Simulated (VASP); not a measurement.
# CaSe (P1) in VASP: single point with PBEsol

Aim: the single point of CaSe with PBEsol.

All numbers are computed with VASP 6.6.1; they aren't measurements. Logs are shortened: lines on timing, memory, paths and dates and some standing lists are left out, and cuts for length are marked.

**1. The cell of the first run**

The typed cell holds 16 atoms: a = 8.381 Å, b = 8.381 Å, c = 8.381 Å, α = 60.00°, β = 60.00°, γ = 60.00°.

**2. Single point, PBEsol**

Contents of INCAR:

```
SYSTEM = CaSe
PREC = Accurate
ENCUT = 520
EDIFF = 1E-7
ISMEAR = -1
SIGMA = 0.069
LREAL = Auto
LASPH = .True.
NELM = 60
ALGO = Normal
ISIF = 2
LWAVE = .False.
LCHARG = .True.
GGA = PS
LELF = .True.
LVHAR = .True.
NBANDS = 78
```

Contents of KPOINTS:

```
regular mesh
0
Gamma
  2 2 2
  0 0 0
```

Contents of POSCAR:

```
CaSe
1.0
    0.0000000000      5.9260800000      5.9260800000
    5.9260800000      0.0000000000      5.9260800000
    5.9260800000      5.9260800000      0.0000000000
Ca Se
8 8
Direct
   -0.0032862364      0.0003019703      0.0018270931
   -0.0013438057     -0.0107503611      0.5032489437
   -0.0019171189      0.4978331376     -0.0004377261
    0.0016347231      0.5006406427      0.4994044124
    0.5016364106      0.0024657953      0.0009691904
    0.4969824066      0.0021652593      0.5025997793
    0.4980225545      0.5074412597     -0.0055001789
    0.4899533925      0.5102369526      0.4987320455
    0.2499543543      0.2509882587      0.2510377011
    0.2516320232      0.2482211681      0.7476973817
    0.2502040978      0.7536569705      0.2502211411
    0.2505315487      0.7485184135      0.7518589017
    0.7469995343      0.2515868837      0.2519944044
    0.7490356188      0.2533511191      0.7465002160
    0.7539713436      0.7477442930      0.2481199208
    0.7558634038      0.7438964712      0.7512318430
```

Potentials or basis: VASP PAW PBE potentials, release 64 (Ca_sv, Se).

Run with:

```
$ cat potpaw_PBE.64/Ca_sv/POTCAR potpaw_PBE.64/Se/POTCAR > POTCAR
$ mpirun -np 1 vasp_std > vasp.out
```

OUTCAR:

```text
SYSTEM = CaSe
   PREC = Accurate
   ENCUT = 520
   EDIFF = 1E-7
   ISMEAR = -1
   LREAL = Auto
   LASPH = .True.
   NELM = 60
   ISIF = 2
   GGA = PS

 ion  position               nearest neighbor table
   1  0.997  0.000  0.002-  15 2.94  13 2.97  12 2.97  11 2.97  10 2.98  14 2.98
   2  0.999  0.989  0.503-  16 2.89  11 2.90  12 2.97  13 2.98
   3  0.998  0.498  1.000-  16 2.91  13 2.95  15 2.95  10 2.97  12 2.98   9 2.98
   4  0.002  0.501  0.499-  16 2.93   9 2.95  10 2.95  15 2.96  14 2.96  11 2.97
   5  0.502  0.002  0.001-  14 2.95   9 2.95  15 2.96  11 2.96  10 2.98
   6  0.497  0.002  0.503-  10 2.91   9 2.95  13 2.96  12 2.96
   7  0.498  0.507  0.994-  12 2.90  16 2.93  11 2.97  14 2.98
   8  0.490  0.510  0.499-  11 2.89  12 2.91  10 2.97  15 2.97
   9  0.250  0.251  0.251-   4 2.95   6 2.95   5 2.95   3 2.98
  10  0.252  0.248  0.748-   6 2.91   4 2.95   8 2.97   3 2.97   1 2.98   5 2.98
  11  0.250  0.754  0.250-   8 2.89   2 2.90   5 2.96   4 2.97   1 2.97   7 2.97
  12  0.251  0.749  0.752-   7 2.90   8 2.91   6 2.96   2 2.97   1 2.97   3 2.98
  13  0.747  0.252  0.252-   3 2.95   6 2.96   1 2.97   2 2.98
  14  0.749  0.253  0.747-   5 2.95   4 2.96   7 2.98   1 2.98
  15  0.754  0.748  0.248-   1 2.94   3 2.95   4 2.96   5 2.96   8 2.97
  16  0.756  0.744  0.751-   2 2.89   3 2.91   7 2.93   4 2.93

  LATTYP: Found a face centered cubic cell.
 ALAT       =    11.8521600000

  Lattice vectors:

 A1 = (   0.0000000000,   5.9260800000,   5.9260800000)
 A2 = (   5.9260800000,   0.0000000000,   5.9260800000)
 A3 = (   5.9260800000,   5.9260800000,   0.0000000000)

Analysis of symmetry for initial positions (statically):
=====================================================================
 Subroutine PRICEL returns:
 Original cell was already a primitive cell.

 Routine SETGRP: Setting up the symmetry group for a
 face centered cubic supercell.

 Subroutine GETGRP returns: Found  1 space group operations
 (whereof  1 operations were pure point group operations)
 out of a pool of 48 trial point group operations.

The static configuration has the point symmetry C_1 .

Analysis of symmetry for dynamics (positions and initial velocities):
=====================================================================
 Subroutine PRICEL returns:
 Original cell was already a primitive cell.

 Routine SETGRP: Setting up the symmetry group for a
 face centered cubic supercell.

 Subroutine GETGRP returns: Found  1 space group operations
 (whereof  1 operations were pure point group operations)
 out of a pool of 48 trial point group operations.

The dynamic configuration has the point symmetry C_1 .

 Subroutine INISYM returns: Found  1 space group operations
 (whereof  1 operations are pure point group operations),
 and found     1 'primitive' translations

----------------------------------------------------------------------------------------

                                     Primitive cell

  volume of cell :     416.2292

  direct lattice vectors                    reciprocal lattice vectors
     0.000000000  5.926080000  5.926080000    -0.084372806  0.084372806  0.084372806
     5.926080000  0.000000000  5.926080000     0.084372806 -0.084372806  0.084372806
     5.926080000  5.926080000  0.000000000     0.084372806  0.084372806 -0.084372806

  length of vectors
     8.380742708  8.380742708  8.380742708     0.146137987  0.146137987  0.146137987

  position of ions in fractional coordinates (direct lattice)
     0.996713764  0.000301970  0.001827093
     0.998656194  0.989249639  0.503248944
     0.998082881  0.497833138  0.999562274
     0.001634723  0.500640643  0.499404412
     0.501636411  0.002465795  0.000969190
     0.496982407  0.002165259  0.502599779
[... 8 lines left out ...]
     0.753971344  0.747744293  0.248119921
     0.755863404  0.743896471  0.751231843

  ion indices of the primitive-cell ions
   primitive index   ion index
                 1           1
                 2           2
                 3           3
                 4           4
                 5           5
                 6           6
[... 8 lines left out ...]
                15          15
                16          16

----------------------------------------------------------------------------------------

 KPOINTS: regular mesh

Automatic generation of k-mesh.
 Grid dimensions read from file:
 generate k-points for:    2    2    2

 Generating k-lattice:

  Cartesian coordinates                     Fractional coordinates (reciprocal lattice)
    -0.042186403  0.042186403  0.042186403     0.500000000  0.000000000  0.000000000
     0.042186403 -0.042186403  0.042186403     0.000000000  0.500000000  0.000000000
     0.042186403  0.042186403 -0.042186403     0.000000000  0.000000000  0.500000000

  Length of vectors
     0.073068994  0.073068994  0.073068994

  Shift w.r.t. Gamma in fractional coordinates (k-lattice)
     0.000000000  0.000000000  0.000000000

 Subroutine IBZKPT returns following result:
 ===========================================

 Found      8 irreducible k-points:

 Following reciprocal coordinates:
            Coordinates               Weight
  0.000000  0.000000  0.000000      1.000000
  0.500000  0.000000  0.000000      1.000000
  0.000000  0.500000  0.000000      1.000000
  0.000000  0.000000  0.500000      1.000000
  0.500000  0.500000  0.500000      1.000000
  0.500000  0.500000  0.000000      1.000000
  0.000000  0.500000  0.500000      1.000000
  0.500000  0.000000  0.500000      1.000000
   k-points           NKPTS =      8   k-points in BZ     NKDIM =      8   number of bands    NBANDS=     78
   number of dos      NEDOS =    301   number of ions     NIONS =     16
   total plane-waves  NPLWV = 262144
   dimension x,y,z NGX =    64 NGY =   64 NGZ =   64
   dimension x,y,z NGXF=   128 NGYF=  128 NGZF=  128
   ions per type =               8   8
   NGX,Y,Z   is equivalent  to a cutoff of  12.70, 12.70, 12.70 a.u.
   NGXF,Y,Z  is equivalent  to a cutoff of  25.39, 25.39, 25.39 a.u.
 SYSTEM =  CaSe
   PREC   = accura    normal or accurate (medium, high low for compatibility)
   ISTART =      0    job   : 0-new  1-cont  2-samecut
   ICHARG =      2    charge: 1-file 2-atom 10-const
   ISPIN  =      1    spin polarized calculation?
   LNONCOLLINEAR =      F non collinear calculations
   LSORBIT =      F    spin-orbit coupling
   LASPH  =      T    aspherical Exc in radial PAW
   ENCUT  =  520.0 eV  38.22 Ry    6.18 a.u.  15.58 15.58 15.58*2*pi/ulx,y,z
   NELM   =     60;   NELMIN=  2; NELMDL= -5     # of ELM steps
   EDIFF  = 0.1E-06   stopping-criterion for ELM
   LREAL  =      T    real-space projection
   EDIFFG = 0.1E-05   stopping-criterion for IOM
   NSW    =      0    number of steps for IOM
   IBRION =     -1    ionic relax: 0-MD 1-quasi-New 2-CG
   NFREE  =      0    steps in history (QN), initial steepest desc. (CG)
   ISIF   =      2    stress and relaxation
   ISYM   =      2    0-nonsym 1-usesym 2-fastsym
   POTIM  = 0.5000    time-step for ionic-motion
   TEBEG  =    0.0;   TEEND  =   0.0 temperature during run
   PSTRESS=    0.0 pullay stress
   NELECT =     128.0000    total number of electrons
   NUPDOWN=      -1.0000    fix difference up-down
   EMIN   =  10.00;   EMAX   =-10.00  energy-range for DOS
   EFERMI =   0.00;   METHOD = LEGACY
   ISMEAR =    -1;   SIGMA  =   0.07  broadening in eV -4-tet -1-fermi 0-gaus
   EFERMI_NEDOS =   21; number of points for ismear=-14 and -15
   IALGO  =     38    algorithm
   IMIX   =      4    mixing-type and parameters
     AMIX     =   0.40;   BMIX     =  1.00
     AMIX_MAG =   1.60;   BMIX_MAG =  1.00
  volume/ion in A,a.u.               =      26.01       175.55
  Fermi-wavevector in a.u.,A,eV,Ry     =   1.105013  2.088171 16.613439  1.221053
  Thomas-Fermi vector in A             =   2.241494
   LORBIT       =      0    0 simple, 1 ext, 2 COOP (PROOUT), +10 PAW based schemes
   GGA     = PS    functional components
   LHFCALC =     F    Hartree Fock is set to
   AEXX    =    0.0000 exact exchange contribution
   IVDW    =     0    specifies the selected vdW correction
   LEPSILON=     F    determine dielectric tensor
   LRPA    =     F    only Hartree local field effects (RPA)
 non-spin polarized calculation
  energy-cutoff  :      520.00
  volume of cell :      416.23
 maximum number of plane-waves:     11228
 NGX is ok and might be reduce to    64

 number of electron     127.9999998 magnetization

 Free energy of the ion-electron system (eV)
  ---------------------------------------------------
  ext. energy  EPLUGINS =         0.00000000
  ---------------------------------------------------
  free energy    TOTEN  =       -80.35443435 eV

  energy without entropy =      -80.35443303  energy(sigma->0) =      -80.35443369

 E-fermi :   3.2840     XC(G=0):  -9.2992

 val. band max:        2.3223705522   @ k =   0.0000   0.0000   0.0000
 cond. band min:       4.2449207870   @ k =   0.0000   0.0000   0.0000
 fundamental gap:      1.9225502348
 Fermi energy:         3.2840025014

 k-point     1 :       0.0000    0.0000    0.0000
  band No.  band energies     occupation
      1     -37.2832      2.00000
      2     -37.2742      2.00000
      3     -37.2691      2.00000
      4     -37.2506      2.00000
      5     -37.2478      2.00000
      6     -37.2274      2.00000
[... 68 lines left out ...]
     75       6.6667      0.00000
     76       6.6797      0.00000

 k-point     2 :       0.5000    0.0000    0.0000
  band No.  band energies     occupation
      1     -37.2829      2.00000
      2     -37.2741      2.00000
      3     -37.2693      2.00000
      4     -37.2507      2.00000
      5     -37.2477      2.00000
      6     -37.2265      2.00000
[... 466 lines left out ...]
 k-point     8 :       0.5000    0.0000    0.5000
  band No.  band energies     occupation
      1     -37.2828      2.00000
      2     -37.2743      2.00000
      3     -37.2691      2.00000
      4     -37.2506      2.00000
      5     -37.2478      2.00000
      6     -37.2275      2.00000
[... 68 lines left out ...]
     75       6.9397      0.00000
     76       6.9704      0.00000
 [bands above 76 left out]

------------------------ aborting loop because EDIFF is reached ----------------------------------------

  FORCE on cell =-STRESS in cart. coord.  units (eV):
  Direction    XX          YY          ZZ          XY          YZ          ZX
  --------------------------------------------------------------------------------------
  -------------------------------------------------------------------------------------
  Total       -2.7761469     -2.7694632     -2.8306829      0.0084966      0.0144071     -0.0237020
  in kB      -10.6861310    -10.6604037    -10.8960548      0.0327056      0.0554567     -0.0912354
  external PRESSURE =     -10.7475298 kB  Pullay stress =       0.0000000 kB

 VOLUME and BASIS-vectors are now :
 -----------------------------------------------------------------------------
  energy-cutoff  :      520.00
  volume of cell :      416.23
      direct lattice vectors                 reciprocal lattice vectors
     0.000000000  5.926080000  5.926080000    -0.084372806  0.084372806  0.084372806
     5.926080000  0.000000000  5.926080000     0.084372806 -0.084372806  0.084372806
     5.926080000  5.926080000  0.000000000     0.084372806  0.084372806 -0.084372806

 POSITION                                       TOTAL-FORCE (eV/Angst)
 -----------------------------------------------------------------------------------
      0.01262      5.91743      5.90840         0.041683     -0.085991      0.061823
      8.84467      8.90041     11.78049         0.302989     -0.111848      0.335139
      8.87369     11.83821      8.86492         0.027501      0.208976     -0.021842
      5.92635      2.96920      2.97652        -0.130780     -0.044191     -0.120090
      0.02036      2.97848      2.98735         0.006490     -0.040575      0.051509
      2.99128      5.92360      2.95799        -0.142129     -0.034980      0.072042
[... 8 lines left out ...]
      5.90157      5.93847      8.89929         0.128809     -0.051182     -0.036624
      8.86025      8.93117      8.88770         0.139450     -0.197198     -0.044479
 -----------------------------------------------------------------------------------
    total drift:                                0.002450     -0.009645      0.005085

  FREE ENERGIE OF THE ION-ELECTRON SYSTEM (eV)
  ---------------------------------------------------
  free  energy   TOTEN  =       -80.3544343521 eV

  energy  without entropy=      -80.3544330260  energy(sigma->0) =      -80.35443369
```

It took 7 min on 1 thread of Intel Xeon Platinum 8488C (Sapphire Rapids), shared host; peak memory 0.62 GiB.

Results:

| Quantity | Value |
| --- | --- |
| Free energy | -80.3544 eV |
| Pressure | -1.1 GPa |
| Largest force | 0.465 eV/Å |
| Band gap on the k mesh | 1.92 eV |

Forces in eV/Å, atoms in the order of the input:
```
Ca   0.042 -0.086  0.062
Ca   0.303 -0.112  0.335
Ca   0.028  0.209 -0.022
Ca  -0.131 -0.044 -0.120
Ca   0.006 -0.041  0.052
Ca  -0.142 -0.035  0.072
Ca  -0.090  0.224 -0.181
Ca  -0.244  0.317  0.030
Se  -0.066 -0.022 -0.043
Se   0.115  0.058 -0.023
Se  -0.118 -0.131 -0.020
Se   0.081 -0.115  0.000
Se  -0.039 -0.012 -0.021
Se  -0.012  0.039 -0.040
Se   0.129 -0.051 -0.037
Se   0.139 -0.197 -0.044
```

Levels at points of the mesh, in eV from the valence-band top:
| k point | band 61 | band 62 | band 63 | band 64 | band 65 | band 66 | band 67 | band 68 |
| --- | --- | --- | --- | --- | --- | --- | --- | --- |
| (0.00, 0.00, 0.00) | -0.92 | -0.01 | 0.00 | 0.00 | 1.92 | 1.93 | 1.93 | 3.14 |
| (0.50, 0.00, 0.00) | -0.74 | -0.72 | -0.69 | -0.64 | 3.23 | 3.26 | 3.30 | 3.32 |
| (0.00, 0.50, 0.00) | -0.80 | -0.78 | -0.63 | -0.61 | 3.21 | 3.24 | 3.25 | 3.36 |
| (0.00, 0.00, 0.50) | -0.73 | -0.72 | -0.68 | -0.66 | 3.23 | 3.29 | 3.30 | 3.31 |
| (0.50, 0.50, 0.50) | -0.75 | -0.74 | -0.67 | -0.65 | 3.22 | 3.27 | 3.30 | 3.31 |
| (0.50, 0.50, 0.00) | -0.62 | -0.62 | -0.62 | -0.60 | 2.61 | 2.64 | 4.27 | 4.28 |
| (0.00, 0.50, 0.50) | -0.63 | -0.62 | -0.61 | -0.60 | 2.61 | 2.65 | 4.25 | 4.26 |
| (0.50, 0.00, 0.50) | -0.62 | -0.62 | -0.62 | -0.60 | 2.61 | 2.64 | 4.26 | 4.28 |

Caveat: the k points lie up to 0.46 Å⁻¹ apart; the atoms stand as in a frame of molecular dynamics; the PAW data sets were made with another functional, which shifts forces and pressure a little.
